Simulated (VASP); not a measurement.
# SnO2 (C2/m) in VASP: notebook

Runs on SnO2. Level: LDA. Tasks: single point.

All numbers are computed with VASP 6.6.1; they aren't measurements. Logs are shortened: lines on timing, memory, paths and dates and some standing lists are left out, and cuts for length are marked.

## 1. The cell of the first run

The structure is monoclinic, space group C2/m (No. 12). The conventional cell has a = 5.612 Å, b = 3.208 Å, c = 4.490 Å, α = 90.00°, β = 114.62°, γ = 90.00°. Within 2.8 Å of Sn (site symmetry 2/m) lie 6 O at 2.09 to 2.10 Å. Within 2.9 Å of O (site symmetry m) lie 3 Sn at 2.09 to 2.10 Å and 6 O at 2.67 to 2.86 Å.

## 2. Single point, LDA (strain +0.0100 x Voigt [0, 1, 0, 0, 0, 0])

Contents of INCAR:

```
ALGO = Normal
EDIFF = 1E-6
ENCUT = 520
ISIF = 2
ISMEAR = 0
LASPH = True
LCHARG = False
LREAL = False
LWAVE = False
NBANDS = 20
NELM = 60
PREC = Accurate
SIGMA = 0.05
```

Contents of KPOINTS:

```
k-points
0
Gamma
  12 12 12
```

Contents of POSCAR:

```
SnO2
1.0
    1.6039156916      0.9352813679      4.0813809037
   -1.6039156916      0.9352813679      4.0813809037
    0.0000000000     -1.8705627357      4.0813809037
Sn O
1 2
Direct
    0.5000000000      0.5000000000      0.5000000000
    0.2451905456      0.2451905456      0.2451905456
    0.7548094544      0.7548094544      0.7548094544
```

Potentials or basis: VASP PAW LDA potentials, release 64 (Sn_d, O).

Started as:

```console
cat potpaw_LDA.64/Sn_d/POTCAR potpaw_LDA.64/O/POTCAR > POTCAR
mpirun -np 1 vasp_std > vasp.out
```

OUTCAR:

```text
EDIFF = 1E-6
   ENCUT = 520
   ISIF = 2
   ISMEAR = 0
   LASPH = True
   LREAL = False
   NELM = 60
   PREC = Accurate

 ion  position               nearest neighbor table
   1  0.500  0.500  0.500-   2 2.09   2 2.09   3 2.09   3 2.09   2 2.10   3 2.10
   2  0.245  0.245  0.245-   1 2.09   1 2.09   1 2.10
   3  0.755  0.755  0.755-   1 2.09   1 2.09   1 2.10

  LATTYP: Found a base centered monoclinic cell.
 ALAT       =     5.6116882072
 B/A-ratio  =     0.5716339299
 C/A-ratio  =     0.8000477607
 COS(beta)  =    -0.4166417928

  Lattice vectors:

 A1 = (   1.6039156916,   2.8058441036,   0.0000000000)
 A2 = (  -1.6039156916,   2.8058441036,   0.0000000000)
 A3 = (   0.0000000000,  -1.8705627357,   4.0813809037)

Analysis of symmetry for initial positions (statically):
=====================================================================
 Subroutine PRICEL returns:
 Original cell was already a primitive cell.

 Routine SETGRP: Setting up the symmetry group for a
 base centered monoclinic supercell.

 Subroutine GETGRP returns: Found  4 space group operations
 (whereof  4 operations were pure point group operations)
 out of a pool of  4 trial point group operations.

The static configuration has the point symmetry C_2h.

Analysis of symmetry for dynamics (positions and initial velocities):
=====================================================================
 Subroutine PRICEL returns:
 Original cell was already a primitive cell.

 Routine SETGRP: Setting up the symmetry group for a
 base centered monoclinic supercell.

 Subroutine GETGRP returns: Found  4 space group operations
 (whereof  4 operations were pure point group operations)
 out of a pool of  4 trial point group operations.

The dynamic configuration has the point symmetry C_2h.

 Subroutine INISYM returns: Found  4 space group operations
 (whereof  4 operations are pure point group operations),
 and found     1 'primitive' translations

----------------------------------------------------------------------------------------

                                     Primitive cell

  volume of cell :      36.7352

  direct lattice vectors                    reciprocal lattice vectors
     1.603915692  0.935281368  4.081380904     0.311737084  0.178199494  0.081671704
    -1.603915692  0.935281368  4.081380904    -0.311737084  0.178199494  0.081671704
     0.000000000 -1.870562736  4.081380904     0.000000000 -0.356398988  0.081671704

  length of vectors
     4.483856249  4.483856249  4.489618584     0.368246298  0.368246298  0.365637124

  position of ions in fractional coordinates (direct lattice)
     0.500000000  0.500000000  0.500000000
     0.245190546  0.245190546  0.245190546
     0.754809454  0.754809454  0.754809454

  ion indices of the primitive-cell ions
   primitive index   ion index
                 1           1
                 2           2
                 3           3

----------------------------------------------------------------------------------------

 KPOINTS: k-points

Automatic generation of k-mesh.
 Grid dimensions read from file:
 generate k-points for:   12   12   12

 Generating k-lattice:

  Cartesian coordinates                     Fractional coordinates (reciprocal lattice)
     0.025978090  0.014849958  0.006805975     0.083333333  0.000000000  0.000000000
    -0.025978090  0.014849958  0.006805975     0.000000000  0.083333333  0.000000000
     0.000000000 -0.029699916  0.006805975     0.000000000  0.000000000  0.083333333

  Length of vectors
     0.030687192  0.030687192  0.030469760

  Shift w.r.t. Gamma in fractional coordinates (k-lattice)
     0.000000000  0.000000000  0.000000000

 Subroutine IBZKPT returns following result:
 ===========================================

 Found    476 irreducible k-points:

 Following reciprocal coordinates:
            Coordinates               Weight
  0.000000  0.000000  0.000000      1.000000
  0.083333  0.000000  0.000000      4.000000
  0.166667  0.000000  0.000000      4.000000
  0.250000  0.000000  0.000000      4.000000
  0.333333 -0.000000  0.000000      4.000000
  0.416667 -0.000000 -0.000000      4.000000
[... 16 lines left out ...]
  0.500000  0.166667  0.000000      4.000000
 -0.416667  0.166667  0.000000      4.000000
 [... further k-points ...]
   k-points           NKPTS =    476   k-points in BZ     NKDIM =    476   number of bands    NBANDS=     20
   number of dos      NEDOS =    301   number of ions     NIONS =      3
   total plane-waves  NPLWV =  46656
   dimension x,y,z NGX =    36 NGY =   36 NGZ =   36
   dimension x,y,z NGXF=    72 NGYF=   72 NGZF=   72
   ions per type =               1   2
   NGX,Y,Z   is equivalent  to a cutoff of  13.35, 13.35, 13.33 a.u.
   NGXF,Y,Z  is equivalent  to a cutoff of  26.70, 26.70, 26.66 a.u.
 SYSTEM =  unknown system
   PREC   = accura    normal or accurate (medium, high low for compatibility)
   ISTART =      0    job   : 0-new  1-cont  2-samecut
   ICHARG =      2    charge: 1-file 2-atom 10-const
   ISPIN  =      1    spin polarized calculation?
   LNONCOLLINEAR =      F non collinear calculations
   LSORBIT =      F    spin-orbit coupling
   LASPH  =      T    aspherical Exc in radial PAW
   ENCUT  =  520.0 eV  38.22 Ry    6.18 a.u.   8.34  8.34  8.35*2*pi/ulx,y,z
   NELM   =     60;   NELMIN=  2; NELMDL= -5     # of ELM steps
   EDIFF  = 0.1E-05   stopping-criterion for ELM
   LREAL  =      F    real-space projection
   EDIFFG = 0.1E-04   stopping-criterion for IOM
   NSW    =      0    number of steps for IOM
   IBRION =     -1    ionic relax: 0-MD 1-quasi-New 2-CG
   NFREE  =      0    steps in history (QN), initial steepest desc. (CG)
   ISIF   =      2    stress and relaxation
   ISYM   =      2    0-nonsym 1-usesym 2-fastsym
   POTIM  = 0.5000    time-step for ionic-motion
   TEBEG  =    0.0;   TEEND  =   0.0 temperature during run
   PSTRESS=    0.0 pullay stress
   NELECT =      26.0000    total number of electrons
   NUPDOWN=      -1.0000    fix difference up-down
   EMIN   =  10.00;   EMAX   =-10.00  energy-range for DOS
   EFERMI =   0.00;   METHOD = LEGACY
   ISMEAR =     0;   SIGMA  =   0.05  broadening in eV -4-tet -1-fermi 0-gaus
   EFERMI_NEDOS =   21; number of points for ismear=-14 and -15
   IALGO  =     38    algorithm
   IMIX   =      4    mixing-type and parameters
     AMIX     =   0.40;   BMIX     =  1.00
     AMIX_MAG =   1.60;   BMIX_MAG =  1.00
  volume/ion in A,a.u.               =      12.25        82.63
  Fermi-wavevector in a.u.,A,eV,Ry     =   1.458944  2.757004 28.960230  2.128517
  Thomas-Fermi vector in A             =   2.575569
   LORBIT       =      0    0 simple, 1 ext, 2 COOP (PROOUT), +10 PAW based schemes
   GGA     = CA    functional components
   LHFCALC =     F    Hartree Fock is set to
   AEXX    =    0.0000 exact exchange contribution
   IVDW    =     0    specifies the selected vdW correction
   LEPSILON=     F    determine dielectric tensor
   LRPA    =     F    only Hartree local field effects (RPA)
 non-spin polarized calculation
 Gauss-broadening in eV      SIGMA  =   0.05
  energy-cutoff  :      520.00
  volume of cell :       36.74
 maximum number of plane-waves:      1007
 NGX is ok and might be reduce to    36

 number of electron      25.9999998 magnetization

 Free energy of the ion-electron system (eV)
  ---------------------------------------------------
  ext. energy  EPLUGINS =         0.00000000
  ---------------------------------------------------
  free energy    TOTEN  =       -20.55942617 eV

  energy without entropy =      -20.55942617  energy(sigma->0) =      -20.55942617

 E-fermi :   5.6052     XC(G=0): -11.6378

 val. band max:        5.4107267349   @ k =   0.0000   0.0000   0.0000
 cond. band min:       6.8536143908   @ k =   0.0000   0.0000   0.0000
 fundamental gap:      1.4428876560
 Fermi energy:         5.6051507309

 k-point     1 :       0.0000    0.0000    0.0000
  band No.  band energies     occupation
      1     -14.8728      2.00000
      2     -14.5911      2.00000
      3     -14.5796      2.00000
      4     -14.3553      2.00000
      5     -14.3524      2.00000
      6     -13.0137      2.00000
[... 12 lines left out ...]
     19      21.9135      0.00000
     20      22.0983      0.00000

 k-point     2 :       0.0833    0.0000    0.0000
  band No.  band energies     occupation
      1     -14.8351      2.00000
      2     -14.6432      2.00000
      3     -14.5721      2.00000
      4     -14.3688      2.00000
      5     -14.3532      2.00000
      6     -12.9649      2.00000
[... 12 lines left out ...]
     19      20.8944      0.00000
     20      21.9741      0.00000

 k-point     3 :       0.1667    0.0000    0.0000
  band No.  band energies     occupation
      1     -14.8489      2.00000
      2     -14.6971      2.00000
      3     -14.5326      2.00000
      4     -14.3948      2.00000
      5     -14.3494      2.00000
      6     -12.8032      2.00000
[... 12 lines left out ...]
     19      19.8517      0.00000
     20      22.0627      0.00000

 k-point     4 :       0.2500    0.0000    0.0000
  band No.  band energies     occupation
      1     -15.0601      2.00000
      2     -14.5848      2.00000
      3     -14.4941      2.00000
      4     -14.4133      2.00000
      5     -14.3274      2.00000
      6     -12.5121      2.00000
[... 12 lines left out ...]
     19      19.6914      0.00000
     20      22.3414      0.00000

 k-point     5 :       0.3333   -0.0000    0.0000
  band No.  band energies     occupation
      1     -15.2607      2.00000
      2     -14.5185      2.00000
      3     -14.4781      2.00000
      4     -14.3909      2.00000
      5     -14.2813      2.00000
      6     -12.1195      2.00000
[... 12 lines left out ...]
     19      19.4909      0.00000
     20      21.5165      0.00000
[... 353 lines left out ...]
      6     -12.2436      2.00000
[... 12 lines left out ...]
     19      19.6902      0.00000
     20      21.2303      0.00000

 k-point    22 :       0.4167    0.1667    0.0000
  band No.  band energies     occupation
      1     -15.1893      2.00000
      2     -14.7025      2.00000
      3     -14.4530      2.00000
      4     -14.4053      2.00000
      5     -14.2775      2.00000
      6     -11.7727      2.00000
[... 12 lines left out ...]
     19      19.8016      0.00000
     20      20.6025      0.00000

 k-point    23 :       0.5000    0.1667    0.0000
  band No.  band energies     occupation
      1     -15.2890      2.00000
      2     -14.6895      2.00000
      3     -14.4701      2.00000
      4     -14.3607      2.00000
      5     -14.2779      2.00000
      6     -11.3176      2.00000
[... 12 lines left out ...]
     19      19.6321      0.00000
     20      20.5874      0.00000

 k-point    24 :      -0.4167    0.1667    0.0000
  band No.  band energies     occupation
      1     -15.3270      2.00000
      2     -14.6802      2.00000
      3     -14.4773      2.00000
      4     -14.3274      2.00000
      5     -14.2936      2.00000
      6     -11.1473      2.00000
[... 12 lines left out ...]
     19      19.3318      0.00000
     20      20.6777      0.00000

 [... further k-points ...]
[... 5 lines left out ...]
  --------------------------------------------------------------------------------------
  -------------------------------------------------------------------------------------
  Total       -0.0576297     -0.5986674     -0.2173664      0.0000000     -0.0124803      0.0000000
  in kB       -2.5134773    -26.1104282     -9.4802720      0.0000000     -0.5443199      0.0000000
  external PRESSURE =     -12.7013925 kB  Pullay stress =       0.0000000 kB

 VOLUME and BASIS-vectors are now :
 -----------------------------------------------------------------------------
  energy-cutoff  :      520.00
  volume of cell :       36.74
      direct lattice vectors                 reciprocal lattice vectors
     1.603915692  0.935281368  4.081380904     0.311737084  0.178199494  0.081671704
    -1.603915692  0.935281368  4.081380904    -0.311737084  0.178199494  0.081671704
     0.000000000 -1.870562736  4.081380904     0.000000000 -0.356398988  0.081671704

 POSITION                                       TOTAL-FORCE (eV/Angst)
 -----------------------------------------------------------------------------------
      0.00000      0.00000      6.12207         0.000000      0.000000     -0.000000
      0.00000      0.00000      3.00215        -0.000000      0.016287     -0.035316
      0.00000      0.00000      9.24199        -0.000000     -0.016287      0.035316
 -----------------------------------------------------------------------------------
    total drift:                                0.000000     -0.000000      0.000000

  FREE ENERGIE OF THE ION-ELECTRON SYSTEM (eV)
  ---------------------------------------------------
  free  energy   TOTEN  =       -20.5594261746 eV

  energy  without entropy=      -20.5594261746  energy(sigma->0) =      -20.55942617
```

Run time: 12 min. Hardware: 1 thread of Intel Xeon 8259CL, shared host; peak memory 0.42 GiB.

Results:

* Free energy: -20.5594 eV
* Pressure: -1.3 GPa
* Largest force: 0.039 eV/Å
* Band gap on the k mesh: 1.44 eV

Forces on the atoms (eV/Å):
```
Sn   0.000  0.000  0.000
O    0.000  0.016 -0.035
O    0.000 -0.016  0.035
```

Stress tensor (GPa, compression positive):
```
-0.25  0.00  0.00
 0.00 -2.61 -0.05
 0.00 -0.05 -0.95
```

Caveat: the cell differs from its parent crystal (strain +0.0100 x Voigt [0, 1, 0, 0, 0, 0]); spin-orbit coupling is left out, which moves the levels of the heavy elements.

[end of part 1 of 2]
